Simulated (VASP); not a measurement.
# WS2 in VASP: single point with PBEsol+D4

Aim: the single point of WS2 with PBEsol+D4.

Everything below comes from runs of VASP 6.6.1. Logs are shortened: lines on timing, memory, paths and dates and some standing lists are left out, and cuts for length are marked.

**1. The cell of the first run**

The cell holds a slab with vacuum, 3 atoms: a = 3.131 Å, b = 3.131 Å, c = 25.131 Å, α = 90.00°, β = 90.00°, γ = 120.00°.

**2. Single point, PBEsol+D4**

The input, INCAR:

```
SYSTEM = WS2
PREC = Accurate ; ENCUT = 400
EDIFF = 1E-6 ; ISMEAR = 0
SIGMA = 0.04 ; LREAL = .FALSE.
LASPH = .TRUE. ; NELM = 120
ALGO = Normal ; ISIF = 2
LWAVE = .FALSE. ; LCHARG = .FALSE.
LDIPOL = .TRUE. ; IDIPOL = 3
DIPOL = 0.5 0.5 0.650 ; GGA = PS
IVDW = 13 ; NBANDS = 20
GGA_COMPAT = .FALSE. ; NELMDL = -8
```

The input, KPOINTS:

```
Automatic mesh
0
G
  12 12 1
  0 0 0
```

The input, POSCAR:

```
WS2
1.0
    3.1307379637      0.0000000000      0.0000000000
   -1.5653689818      2.7112986091      0.0000000000
    0.0000000000      0.0000000000     25.1312758846
S W
2 1
Direct
    0.3333333333      0.6666666667      0.5867093033
    0.3333333333      0.6666666667      0.7130154249
    1.0000000000      0.0000000000      0.6507047955
```

Potentials or basis: VASP PAW PBE potentials, release 64 (S, W_sv).

Run with:

```sh
cat potpaw_PBE.64/S/POTCAR potpaw_PBE.64/W_sv/POTCAR > POTCAR
mpirun -np 1 vasp_std > vasp.out
```

OUTCAR:

```text
SYSTEM = WS2
   PREC = Accurate
   ENCUT = 400
   EDIFF = 1E-6
   ISMEAR = 0
   LREAL = .FALSE.
   LASPH = .TRUE.
   NELM = 120
   ISIF = 2
   GGA = PS
   IVDW = 13
   NELMDL = -8

 ion  position               nearest neighbor table
   1  0.333  0.667  0.587-   3 2.42   3 2.42   3 2.42
   2  0.333  0.667  0.713-   3 2.39   3 2.39   3 2.39
   3  0.000  0.000  0.651-   2 2.39   2 2.39   2 2.39   1 2.42   1 2.42   1 2.42

  LATTYP: Found a hexagonal cell.
 ALAT       =     3.1307379637
 C/A-ratio  =     8.0272690260

  Lattice vectors:

 A1 = (   3.1307379637,   0.0000000000,   0.0000000000)
 A2 = (  -1.5653689818,   2.7112986091,   0.0000000000)
 A3 = (   0.0000000000,   0.0000000000,  25.1312758846)

Analysis of symmetry for initial positions (statically):
=====================================================================
 Subroutine PRICEL returns:
 Original cell was already a primitive cell.

 Routine SETGRP: Setting up the symmetry group for a
 hexagonal supercell.

 Subroutine GETGRP returns: Found  6 space group operations
 (whereof  6 operations were pure point group operations)
 out of a pool of 24 trial point group operations.

The static configuration has the point symmetry C_3v.

Analysis of symmetry for dynamics (positions and initial velocities):
=====================================================================
 Subroutine PRICEL returns:
 Original cell was already a primitive cell.

 Routine SETGRP: Setting up the symmetry group for a
 hexagonal supercell.

 Subroutine GETGRP returns: Found  6 space group operations
 (whereof  6 operations were pure point group operations)
 out of a pool of 24 trial point group operations.

The dynamic configuration has the point symmetry C_3v.

 Subroutine INISYM returns: Found  6 space group operations
 (whereof  6 operations are pure point group operations),
 and found     1 'primitive' translations

----------------------------------------------------------------------------------------

                                     Primitive cell

  volume of cell :     213.3235

  direct lattice vectors                    reciprocal lattice vectors
     3.130737964  0.000000000  0.000000000     0.319413509  0.184413476  0.000000000
    -1.565368982  2.711298609  0.000000000     0.000000000  0.368826951  0.000000000
     0.000000000  0.000000000 25.131275885     0.000000000  0.000000000  0.039791056

  length of vectors
     3.130737964  3.130737964 25.131275885     0.368826951  0.368826951  0.039791056

  position of ions in fractional coordinates (direct lattice)
     0.333333333  0.666666667  0.586709303
     0.333333333  0.666666667  0.713015425
     0.000000000  0.000000000  0.650704795

  ion indices of the primitive-cell ions
   primitive index   ion index
                 1           1
                 2           2
                 3           3

----------------------------------------------------------------------------------------

 KPOINTS: Automatic mesh

Automatic generation of k-mesh.
 Grid dimensions read from file:
 generate k-points for:   12   12    1

 Generating k-lattice:

  Cartesian coordinates                     Fractional coordinates (reciprocal lattice)
     0.026617792  0.015367790  0.000000000     0.083333333 -0.000000000  0.000000000
     0.000000000  0.030735579  0.000000000     0.000000000  0.083333333  0.000000000
     0.000000000  0.000000000  0.039791056     0.000000000  0.000000000  1.000000000

  Length of vectors
     0.030735579  0.030735579  0.039791056

  Shift w.r.t. Gamma in fractional coordinates (k-lattice)
     0.000000000  0.000000000  0.000000000

 Subroutine IBZKPT returns following result:
 ===========================================

 Found     19 irreducible k-points:

 Following reciprocal coordinates:
            Coordinates               Weight
  0.000000  0.000000  0.000000      1.000000
  0.083333  0.000000  0.000000      6.000000
  0.166667  0.000000  0.000000      6.000000
  0.250000 -0.000000  0.000000      6.000000
  0.333333 -0.000000  0.000000      6.000000
  0.416667  0.000000  0.000000      6.000000
[... 11 lines left out ...]
  0.333333  0.250000  0.000000     12.000000
  0.333333  0.333333  0.000000      2.000000
   k-points           NKPTS =     19   k-points in BZ     NKDIM =     19   number of bands    NBANDS=     20
   number of dos      NEDOS =    301   number of ions     NIONS =      3
   total plane-waves  NPLWV =  67200
   dimension x,y,z NGX =    20 NGY =   20 NGZ =  168
   dimension x,y,z NGXF=    40 NGYF=   40 NGZF=  336
   ions per type =               2   1
   NGX,Y,Z   is equivalent  to a cutoff of  10.62, 10.62, 11.11 a.u.
   NGXF,Y,Z  is equivalent  to a cutoff of  21.24, 21.24, 22.23 a.u.
 SYSTEM =  WS2
   PREC   = accura    normal or accurate (medium, high low for compatibility)
   ISTART =      0    job   : 0-new  1-cont  2-samecut
   ICHARG =      2    charge: 1-file 2-atom 10-const
   ISPIN  =      1    spin polarized calculation?
   LNONCOLLINEAR =      F non collinear calculations
   LSORBIT =      F    spin-orbit coupling
   LASPH  =      T    aspherical Exc in radial PAW
   ENCUT  =  400.0 eV  29.40 Ry    5.42 a.u.   5.11  5.11 40.98*2*pi/ulx,y,z
   NELM   =    120;   NELMIN=  2; NELMDL= -8     # of ELM steps
   EDIFF  = 0.1E-05   stopping-criterion for ELM
   LREAL  =      F    real-space projection
   EDIFFG = 0.1E-04   stopping-criterion for IOM
   NSW    =      0    number of steps for IOM
   IBRION =     -1    ionic relax: 0-MD 1-quasi-New 2-CG
   NFREE  =      0    steps in history (QN), initial steepest desc. (CG)
   ISIF   =      2    stress and relaxation
   ISYM   =      2    0-nonsym 1-usesym 2-fastsym
   POTIM  = 0.5000    time-step for ionic-motion
   TEBEG  =    0.0;   TEEND  =   0.0 temperature during run
   PSTRESS=    0.0 pullay stress
   NELECT =      26.0000    total number of electrons
   NUPDOWN=      -1.0000    fix difference up-down
   EMIN   =  10.00;   EMAX   =-10.00  energy-range for DOS
   EFERMI =   0.00;   METHOD = LEGACY
   ISMEAR =     0;   SIGMA  =   0.04  broadening in eV -4-tet -1-fermi 0-gaus
   EFERMI_NEDOS =   21; number of points for ismear=-14 and -15
   IALGO  =     38    algorithm
   IMIX   =      4    mixing-type and parameters
     AMIX     =   0.40;   BMIX     =  1.00
     AMIX_MAG =   1.60;   BMIX_MAG =  1.00
  volume/ion in A,a.u.               =      71.11       479.86
  Fermi-wavevector in a.u.,A,eV,Ry     =   0.811683  1.533858  8.963915  0.658829
  Thomas-Fermi vector in A             =   1.921087
   LORBIT       =      0    0 simple, 1 ext, 2 COOP (PROOUT), +10 PAW based schemes
   GGA     = PS    functional components
   LHFCALC =     F    Hartree Fock is set to
   AEXX    =    0.0000 exact exchange contribution
   IVDW    =    13    specifies the selected vdW correction
   LEPSILON=     F    determine dielectric tensor
   LRPA    =     F    only Hartree local field effects (RPA)
 non-spin polarized calculation
 Gauss-broadening in eV      SIGMA  =   0.04
  energy-cutoff  :      400.00
  volume of cell :      213.32
 maximum number of plane-waves:      3902
   NGX = 11   NGY = 11   NGZ = 81

 dipolmoment           0.000000      0.000000     -0.001165 electrons x Angstroem

 number of electron      26.0000009 magnetization

 dipolmoment           0.000000      0.000000      0.001044 electrons x Angstroem

 Free energy of the ion-electron system (eV)
  ---------------------------------------------------
  ext. energy  EPLUGINS =         0.00000000
  ---------------------------------------------------
  free energy    TOTEN  =       -25.23391684 eV

  energy without entropy =      -25.23391684  energy(sigma->0) =      -25.23391684

 E-fermi :  -2.1387     XC(G=0):  -3.1489

 val. band max:       -2.5655964627   @ k =   0.3333   0.3333   0.0000
 cond. band min:      -0.6358149237   @ k =   0.1667   0.1667   0.0000
 fundamental gap:      1.9297815390
 Fermi energy:        -2.1386693768

 k-point     1 :       0.0000    0.0000    0.0000
  band No.  band energies     occupation
      1     -76.4813      2.00000
      2     -40.7638      2.00000
      3     -40.5475      2.00000
      4     -40.5475      2.00000
      5     -17.4580      2.00000
      6     -15.8280      2.00000
[... 12 lines left out ...]
     19       2.8111      0.00000
     20       3.0958      0.00000

 k-point     2 :       0.0833    0.0000    0.0000
  band No.  band energies     occupation
      1     -76.4799      2.00000
      2     -40.7589      2.00000
      3     -40.5747      2.00000
      4     -40.5538      2.00000
      5     -17.3355      2.00000
      6     -15.7802      2.00000
[... 12 lines left out ...]
     19       2.9551      0.00000
     20       3.3516      0.00000

 k-point     3 :       0.1667    0.0000    0.0000
  band No.  band energies     occupation
      1     -76.4760      2.00000
      2     -40.7455      2.00000
      3     -40.6485      2.00000
      4     -40.5709      2.00000
      5     -16.9859      2.00000
      6     -15.6438      2.00000
[... 12 lines left out ...]
     19       3.3718      0.00000
     20       3.8195      0.00000

 k-point     4 :       0.2500   -0.0000    0.0000
  band No.  band energies     occupation
      1     -76.4707      2.00000
      2     -40.7479      2.00000
      3     -40.7270      2.00000
      4     -40.5943      2.00000
      5     -16.4640      2.00000
      6     -15.4420      2.00000
[... 314 lines left out ...]
 k-point    18 :       0.3333    0.2500    0.0000
  band No.  band energies     occupation
      1     -76.4581      2.00000
      2     -40.8737      2.00000
      3     -40.7559      2.00000
      4     -40.6833      2.00000
      5     -14.9213      2.00000
      6     -14.7916      2.00000
[... 12 lines left out ...]
     19       5.2559      0.00000
     20       6.6067      0.00000

 k-point    19 :       0.3333    0.3333    0.0000
  band No.  band energies     occupation
      1     -76.4573      2.00000
      2     -40.8416      2.00000
      3     -40.8047      2.00000
      4     -40.6809      2.00000
      5     -14.8361      2.00000
      6     -14.7223      2.00000
[... 12 lines left out ...]
     19       4.6722      0.00000
     20       6.7886      0.00000

------------------------ aborting loop because EDIFF is reached ----------------------------------------

 vacuum level on the upper side and lower side of the slab       (xc-potential included)         0.003        -0.019

  DFT-D4 for vdW energy calculation

  Edisp (eV):   -0.52374

  FORCE on cell =-STRESS in cart. coord.  units (eV):
  Direction    XX          YY          ZZ          XY          YZ          ZX
  --------------------------------------------------------------------------------------
  -------------------------------------------------------------------------------------
  Total      -0.33694    -0.33694    -1.02162    -0.00000     0.00000     0.00000
  in kB      -2.53064    -2.53064    -7.67291    -0.00000     0.00000     0.00000
  external pressure =       -4.24 kB  Pullay stress =        0.00 kB

 VOLUME and BASIS-vectors are now :
 -----------------------------------------------------------------------------
  energy-cutoff  :      400.00
  volume of cell :      213.32
      direct lattice vectors                 reciprocal lattice vectors
     3.130737964  0.000000000  0.000000000     0.319413509  0.184413476  0.000000000
    -1.565368982  2.711298609  0.000000000     0.000000000  0.368826951  0.000000000
     0.000000000  0.000000000 25.131275885     0.000000000  0.000000000  0.039791056

 POSITION                                       TOTAL-FORCE (eV/Angst)
 -----------------------------------------------------------------------------------
     -0.00000      1.80753     14.74475        -0.000000      0.000000      0.658688
     -0.00000      1.80753     17.91899         0.000000     -0.000000      0.035997
      0.00000      0.00000     16.35304        -0.000000     -0.000000     -0.694685
 -----------------------------------------------------------------------------------
    total drift:                               -0.000001      0.000000     -0.000401

  FREE ENERGIE OF THE ION-ELECTRON SYSTEM (eV)
  ---------------------------------------------------
  free  energy   TOTEN  =       -25.7576564640 eV

  energy  without entropy=      -25.7576564640  energy(sigma->0) =      -25.75765646

 vacuum level on the upper side and lower side of the slab         3.102         3.079
```

Run time: 2.3 min. Hardware: 1 thread of Intel Xeon 8259CL, shared host; peak memory 0.25 GiB.

What came out:

| Item | Value |
| --- | --- |
| Free energy | -25.7577 eV |
| Largest force | 0.695 eV/Å |
| Band gap on the k mesh | 1.93 eV (least direct gap 2.05 eV) |
| Dispersion energy per atom | -0.175 eV |

Forces on the atoms (eV/Å):
```
S    0.000  0.000  0.659
S    0.000  0.000  0.036
W    0.000  0.000 -0.695
```

Caveat: the PAW data sets were made with another functional, which shifts forces and pressure a little; spin-orbit coupling is left out, which moves the levels of the heavy elements.
